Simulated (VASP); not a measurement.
CaHI, 12 atoms in the cell. The cell holds a disordered packing, 12 atoms: a = 7.108 Å, b = 6.713 Å, c = 6.711 Å, α = 70.95°, β = 94.97°, γ = 99.03°. 

```yaml
Program: VASP 6.6.1
Task: single point
Functional: PBE
Potentials_or_basis: VASP PAW PBE potentials, release 64 (Ca_sv, H, I)
Cutoff: 520 eV
k_mesh: 2 × 3 × 3
Occupations: methfessel-paxton, width 0.0473 eV
Spin: no spin polarisation
Dipole_correction: no
Further_INCAR_settings: ALGO = Normal; EDIFF = 1e-07; NBANDS = 48
```

Potentials or basis: VASP PAW PBE potentials, release 64 (Ca_sv, H, I).

The run is started by

```sh
$ cat potpaw_PBE.64/Ca_sv/POTCAR potpaw_PBE.64/H/POTCAR potpaw_PBE.64/I/POTCAR > POTCAR
$ mpirun -np 1 vasp_std > vasp.out
```

Hardware: 1 thread of Intel(R) Xeon(R) Platinum 8488C (Sapphire Rapids) (shared host).

Task: How long does it take, and how much memory?

Result: Wall time 3.6 min on 1 thread of Intel(R) Xeon(R) Platinum 8488C (Sapphire Rapids), on a shared host, peak memory 0.41 GiB. Counts: scf iterations 21, k points 10.
